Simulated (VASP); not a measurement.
# P (P6/mmm) in VASP: notebook

Runs on P. Level: PBEsol. Tasks: single point.

All numbers are computed with VASP 6.6.1; they aren't measurements. Logs are shortened: lines on timing, memory, paths and dates and some standing lists are left out, and cuts for length are marked.

## 1. The cell of the first run

The structure is hexagonal, space group P6/mmm (No. 191). Conventional cell: a = 4.204 Å, b = 4.204 Å, c = 2.382 Å, α = 90.00°, β = 90.00°, γ = 120.00°. P (site symmetry 6/mmm) has 14 P at 2.38 to 2.70 Å within 3.1 Å. P (site symmetry -6m2) has 11 P at 2.38 to 2.70 Å within 3.1 Å.

This isn't the form of P at room conditions, which is orthorhombic.

## 2. Single point, PBEsol (12.15 Å³/atom)

Contents of INCAR:

```
PREC = Accurate ; ENCUT = 520
EDIFF = 1E-6 ; ISMEAR = -1
SIGMA = 0.1 ; LREAL = F
LASPH = T ; NELM = 60
ALGO = Normal ; ISIF = 2
LWAVE = F ; LCHARG = F
GGA = PS ; NBANDS = 14
```

Contents of KPOINTS:

```
Automatic mesh
0
Gamma
  9 9 14
```

Contents of POSCAR:

```
P
1.0
    4.2036140780      0.0000000000      0.0000000000
   -2.1018070390      3.6404365792      0.0000000000
    0.0000000000      0.0000000000      2.3823063317
P
3
Direct
    0.0000000000      0.0000000000      0.0000000000
    0.3333333333      0.6666666667      0.5000000000
    0.6666666667      0.3333333333      0.5000000000
```

Potentials or basis: VASP PAW PBE potentials, release 64 (P).

Command:

```
$ cat potpaw_PBE.64/P/POTCAR > POTCAR
$ mpirun -np 1 vasp_std > vasp.out
```

OUTCAR:

```text
PREC = Accurate
   ENCUT = 520
   EDIFF = 1E-6
   ISMEAR = -1
   LREAL = F
   LASPH = T
   NELM = 60
   ISIF = 2
   GGA = PS

 ion  position               nearest neighbor table
   1  0.000  0.000  0.000-   2 2.70   3 2.70   2 2.70   3 2.70   2 2.70   2 2.70   3 2.70   3 2.70
                             3 2.70   3 2.70   2 2.70   2 2.70
   2  0.333  0.667  0.500-   3 2.43   3 2.43   3 2.43   1 2.70   1 2.70   1 2.70   1 2.70   1 2.70
                             1 2.70
   3  0.667  0.333  0.500-   2 2.43   2 2.43   2 2.43   1 2.70   1 2.70   1 2.70   1 2.70   1 2.70
                             1 2.70

  LATTYP: Found a hexagonal cell.
 ALAT       =     4.2036140780
 C/A-ratio  =     0.5667281267

  Lattice vectors:

 A1 = (   4.2036140780,   0.0000000000,   0.0000000000)
 A2 = (  -2.1018070390,   3.6404365792,   0.0000000000)
 A3 = (   0.0000000000,   0.0000000000,   2.3823063317)

Analysis of symmetry for initial positions (statically):
=====================================================================
 Subroutine PRICEL returns:
 Original cell was already a primitive cell.

 Routine SETGRP: Setting up the symmetry group for a
 hexagonal supercell.

 Subroutine GETGRP returns: Found 24 space group operations
 (whereof 24 operations were pure point group operations)
 out of a pool of 24 trial point group operations.

The static configuration has the point symmetry D_6h.

Analysis of symmetry for dynamics (positions and initial velocities):
=====================================================================
 Subroutine PRICEL returns:
 Original cell was already a primitive cell.

 Routine SETGRP: Setting up the symmetry group for a
 hexagonal supercell.

 Subroutine GETGRP returns: Found 24 space group operations
 (whereof 24 operations were pure point group operations)
 out of a pool of 24 trial point group operations.

The dynamic configuration has the point symmetry D_6h.

 Subroutine INISYM returns: Found 24 space group operations
 (whereof 24 operations are pure point group operations),
 and found     1 'primitive' translations

----------------------------------------------------------------------------------------

                                     Primitive cell

  volume of cell :      36.4564

  direct lattice vectors                    reciprocal lattice vectors
     4.203614078  0.000000000  0.000000000     0.237890535  0.137346164  0.000000000
    -2.101807039  3.640436579  0.000000000     0.000000000  0.274692328  0.000000000
     0.000000000  0.000000000  2.382306332     0.000000000  0.000000000  0.419761299

  length of vectors
     4.203614078  4.203614078  2.382306332     0.274692328  0.274692328  0.419761299

  position of ions in fractional coordinates (direct lattice)
     0.000000000  0.000000000  0.000000000
     0.333333333  0.666666667  0.500000000
     0.666666667  0.333333333  0.500000000

  ion indices of the primitive-cell ions
   primitive index   ion index
                 1           1
                 2           2
                 3           3

----------------------------------------------------------------------------------------

 KPOINTS: Automatic mesh

Automatic generation of k-mesh.
 Grid dimensions read from file:
 generate k-points for:    9    9   14

 Generating k-lattice:

  Cartesian coordinates                     Fractional coordinates (reciprocal lattice)
     0.026432282  0.015260685  0.000000000     0.111111111  0.000000000  0.000000000
     0.000000000  0.030521370  0.000000000     0.000000000  0.111111111  0.000000000
     0.000000000  0.000000000  0.029982950     0.000000000  0.000000000  0.071428571

  Length of vectors
     0.030521370  0.030521370  0.029982950

  Shift w.r.t. Gamma in fractional coordinates (k-lattice)
     0.000000000  0.000000000  0.000000000

 Subroutine IBZKPT returns following result:
 ===========================================

 Found     96 irreducible k-points:

 Following reciprocal coordinates:
            Coordinates               Weight
  0.000000  0.000000  0.000000      1.000000
  0.111111 -0.000000  0.000000      6.000000
  0.222222 -0.000000  0.000000      6.000000
  0.333333  0.000000  0.000000      6.000000
  0.444444 -0.000000  0.000000      6.000000
  0.111111  0.111111  0.000000      6.000000
[... 16 lines left out ...]
  0.333333  0.222222  0.071429     24.000000
  0.333333  0.333333  0.071429      4.000000
 [... further k-points ...]
   k-points           NKPTS =     96   k-points in BZ     NKDIM =     96   number of bands    NBANDS=     14
   number of dos      NEDOS =    301   number of ions     NIONS =      3
   total plane-waves  NPLWV =  18432
   dimension x,y,z NGX =    32 NGY =   32 NGZ =   18
   dimension x,y,z NGXF=    64 NGYF=   64 NGZF=   36
   ions per type =               3
   NGX,Y,Z   is equivalent  to a cutoff of  12.66, 12.66, 12.56 a.u.
   NGXF,Y,Z  is equivalent  to a cutoff of  25.31, 25.31, 25.12 a.u.
 SYSTEM =  unknown system
   PREC   = accura    normal or accurate (medium, high low for compatibility)
   ISTART =      0    job   : 0-new  1-cont  2-samecut
   ICHARG =      2    charge: 1-file 2-atom 10-const
   ISPIN  =      1    spin polarized calculation?
   LNONCOLLINEAR =      F non collinear calculations
   LSORBIT =      F    spin-orbit coupling
   LASPH  =      T    aspherical Exc in radial PAW
   ENCUT  =  520.0 eV  38.22 Ry    6.18 a.u.   7.82  7.82  4.43*2*pi/ulx,y,z
   NELM   =     60;   NELMIN=  2; NELMDL= -5     # of ELM steps
   EDIFF  = 0.1E-05   stopping-criterion for ELM
   LREAL  =      F    real-space projection
   EDIFFG = 0.1E-04   stopping-criterion for IOM
   NSW    =      0    number of steps for IOM
   IBRION =     -1    ionic relax: 0-MD 1-quasi-New 2-CG
   NFREE  =      0    steps in history (QN), initial steepest desc. (CG)
   ISIF   =      2    stress and relaxation
   ISYM   =      2    0-nonsym 1-usesym 2-fastsym
   POTIM  = 0.5000    time-step for ionic-motion
   TEBEG  =    0.0;   TEEND  =   0.0 temperature during run
   PSTRESS=    0.0 pullay stress
   NELECT =      15.0000    total number of electrons
   NUPDOWN=      -1.0000    fix difference up-down
   EMIN   =  10.00;   EMAX   =-10.00  energy-range for DOS
   EFERMI =   0.00;   METHOD = LEGACY
   ISMEAR =    -1;   SIGMA  =   0.10  broadening in eV -4-tet -1-fermi 0-gaus
   EFERMI_NEDOS =   21; number of points for ismear=-14 and -15
   IALGO  =     38    algorithm
   IMIX   =      4    mixing-type and parameters
     AMIX     =   0.40;   BMIX     =  1.00
     AMIX_MAG =   1.60;   BMIX_MAG =  1.00
  volume/ion in A,a.u.               =      12.15        82.01
  Fermi-wavevector in a.u.,A,eV,Ry     =   1.217626  2.300980 20.172179  1.482613
  Thomas-Fermi vector in A             =   2.352940
   LORBIT       =      0    0 simple, 1 ext, 2 COOP (PROOUT), +10 PAW based schemes
   GGA     = PS    functional components
   LHFCALC =     F    Hartree Fock is set to
   AEXX    =    0.0000 exact exchange contribution
   IVDW    =     0    specifies the selected vdW correction
   LEPSILON=     F    determine dielectric tensor
   LRPA    =     F    only Hartree local field effects (RPA)
 non-spin polarized calculation
  energy-cutoff  :      520.00
  volume of cell :       36.46
 maximum number of plane-waves:      1008
 NGX is ok and might be reduce to    32

 number of electron      15.0000000 magnetization

 Free energy of the ion-electron system (eV)
  ---------------------------------------------------
  ext. energy  EPLUGINS =         0.00000000
  ---------------------------------------------------
  free energy    TOTEN  =       -15.39522750 eV

  energy without entropy =      -15.34820729  energy(sigma->0) =      -15.37171740

 E-fermi :  12.4614     XC(G=0): -12.3193

 val. band max:       12.4589531880   @ k =   0.4444   0.1111   0.3571
 cond. band min:      12.4622997188   @ k =   0.1111  -0.0000   0.3571
 fundamental gap:      0.0033465308
 Fermi energy:        12.4614242069

 k-point     1 :       0.0000    0.0000    0.0000
  band No.  band energies     occupation
      1      -5.8850      2.00000
      2       3.1267      2.00000
      3       3.1506      2.00000
      4       5.3685      2.00000
      5       5.3685      2.00000
      6       5.6312      2.00000
      7       5.6312      2.00000
      8      16.8592      0.00000
      9      19.4258      0.00000
     10      20.4380      0.00000
     11      20.4380      0.00000
     12      22.6880      0.00000
     13      22.7579      0.00000
     14      24.2266      0.00000

 k-point     2 :       0.1111   -0.0000    0.0000
  band No.  band energies     occupation
      1      -5.7530      2.00000
      2       2.1358      2.00000
      3       2.6276      2.00000
      4       4.4810      2.00000
      5       5.5924      2.00000
      6       6.7657      2.00000
      7       7.3810      2.00000
      8      16.9694      0.00000
      9      18.9572      0.00000
     10      19.8899      0.00000
     11      19.9055      0.00000
     12      22.4354      0.00000
     13      22.5594      0.00000
     14      24.3043      0.00000

 k-point     3 :       0.2222   -0.0000    0.0000
  band No.  band energies     occupation
      1      -5.3577      2.00000
      2       0.4109      2.00000
      3       1.9695      2.00000
      4       3.7240      2.00000
      5       6.8823      2.00000
      6       8.2610      2.00000
      7       9.8388      2.00000
      8      16.9853      0.00000
      9      17.2986      0.00000
     10      18.3419      0.00000
     11      20.0192      0.00000
     12      21.6295      0.00000
     13      22.2342      0.00000
     14      24.0813      0.00000
[... 324 lines left out ...]
 k-point    23 :       0.3333    0.2222    0.0714
  band No.  band energies     occupation
      1      -3.2708      2.00000
      2      -2.1083      2.00000
      3      -0.9667      2.00000
      4       6.1146      2.00000
      5       8.2957      2.00000
      6      10.4622      2.00000
      7      14.6082      0.00000
      8      15.2230      0.00000
      9      16.3734      0.00000
     10      17.0459      0.00000
     11      18.1546      0.00000
     12      19.0940      0.00000
     13      20.4581      0.00000
     14      21.4008      0.00000

 k-point    24 :       0.3333    0.3333    0.0714
  band No.  band energies     occupation
      1      -2.2718      2.00000
      2      -2.2718      2.00000
      3      -2.1680      2.00000
      4       7.9685      2.00000
      5       8.2970      2.00000
      6       8.2970      2.00000
      7      15.8679      0.00000
      8      15.8679      0.00000
      9      16.7448      0.00000
     10      17.9023      0.00000
     11      18.1721      0.00000
     12      18.1721      0.00000
     13      20.2119      0.00000
     14      20.4101      0.00000

 [... further k-points ...]

------------------------ aborting loop because EDIFF is reached ----------------------------------------

  FORCE on cell =-STRESS in cart. coord.  units (eV):
  Direction    XX          YY          ZZ          XY          YZ          ZX
  --------------------------------------------------------------------------------------
  -------------------------------------------------------------------------------------
  Total        3.6060013      3.6060013      4.8024876      0.0000000      0.0000000      0.0000000
  in kB      158.4756520    158.4756520    211.0585384      0.0000000      0.0000000      0.0000000
  external PRESSURE =     176.0032808 kB  Pullay stress =       0.0000000 kB

 VOLUME and BASIS-vectors are now :
 -----------------------------------------------------------------------------
  energy-cutoff  :      520.00
  volume of cell :       36.46
      direct lattice vectors                 reciprocal lattice vectors
     4.203614078  0.000000000  0.000000000     0.237890535  0.137346164  0.000000000
    -2.101807039  3.640436579  0.000000000     0.000000000  0.274692328  0.000000000
     0.000000000  0.000000000  2.382306332     0.000000000  0.000000000  0.419761299

 POSITION                                       TOTAL-FORCE (eV/Angst)
 -----------------------------------------------------------------------------------
      0.00000      0.00000      0.00000        -0.000000      0.000000      0.000000
     -0.00000      2.42696      1.19115         0.000000     -0.000000      0.000000
      2.10181      1.21348      1.19115        -0.000000      0.000000      0.000000
 -----------------------------------------------------------------------------------
    total drift:                               -0.000000      0.000000      0.000000

  FREE ENERGIE OF THE ION-ELECTRON SYSTEM (eV)
  ---------------------------------------------------
  free  energy   TOTEN  =       -15.3952275044 eV

  energy  without entropy=      -15.3482072880  energy(sigma->0) =      -15.37171740
```

Run time: 19 s. Hardware: 1 thread of Intel Xeon 8481C, shared host; peak memory 0.16 GiB.

What came out:

```
Free energy            : -15.3952 eV
Pressure               : 17.6 GPa
Band gap on the k mesh : zero (an odd number of electrons rules out a gap without spin polarisation)
```

Levels at points of the mesh, in eV from the Fermi level:
```
           k point  band 4  band 5  band 6  band 7  band 8  band 9  band 10  band 11  band 12  band 13
(0.00, 0.00, 0.00)   -7.09   -7.09   -6.83   -6.83    4.40    6.96     7.98     7.98    10.23    10.30
(0.00, 0.00, 0.50)   -3.70   -3.19   -3.11   -3.11   -3.02   -1.07    -1.07    -0.67    -0.67     1.90
```

Caveat: the stress differs along the axes, from 16 to 21 GPa; the PAW data sets were made with another functional, which shifts forces and pressure a little; an odd number of electrons without spin polarisation forces a metal; a magnetic or distorted state may lie lower.

## 3. Single point, PBEsol

This run uses another cell than the first one, of 13.81 Å³/atom.

Contents of INCAR:

```
PREC = Accurate
ENCUT = 520
EDIFF = 1E-7
ISMEAR = -1
SIGMA = 0.1
LREAL = False
LASPH = True
NELM = 60
ALGO = Normal
ISIF = 2
LWAVE = False
LCHARG = False
GGA = PS
NBANDS = 14
```

Contents of KPOINTS:

```
Automatic mesh
0
Gamma
  11 11 17
```

Contents of POSCAR:

```
P
1.0
    4.3866058531      0.0000000000      0.0000000000
   -2.1933029266      3.7989121052      0.0000000000
    0.0000000000      0.0000000000      2.4860129176
P
3
Direct
    0.0000000000      0.0000000000      0.0000000000
    0.3333333333      0.6666666667      0.5000000000
    0.6666666667      0.3333333333      0.5000000000
```

Potentials or basis: VASP PAW PBE potentials, release 64 (P).

Command:

```
$ cat potpaw_PBE.64/P/POTCAR > POTCAR
$ mpirun -np 1 vasp_std > vasp.out
```

It took 50 s on 1 thread of Intel Xeon (Emerald Rapids), shared host; peak memory 0.19 GiB.

Results (log left out):

```yaml
Free_energy: -15.6625 eV
Pressure: 0.1 GPa
Band_gap_on_the_k_mesh: zero (an odd number of electrons rules out a gap without spin polarisation)
```

Stress tensor (GPa, compression positive):
```
-0.16  0.00  0.00
 0.00 -0.16  0.00
 0.00  0.00  0.55
```

Levels at points of the mesh, in eV from the Fermi level:
```
           k point  band 4  band 5  band 6  band 7  band 8  band 9  band 10  band 11  band 12  band 13
(0.00, 0.00, 0.00)   -6.14   -6.14   -5.88   -5.88    3.89    6.78     6.78     6.97     8.71     8.76
```

Caveat: the PAW data sets were made with another functional, which shifts forces and pressure a little; an odd number of electrons without spin polarisation forces a metal; a magnetic or distorted state may lie lower.
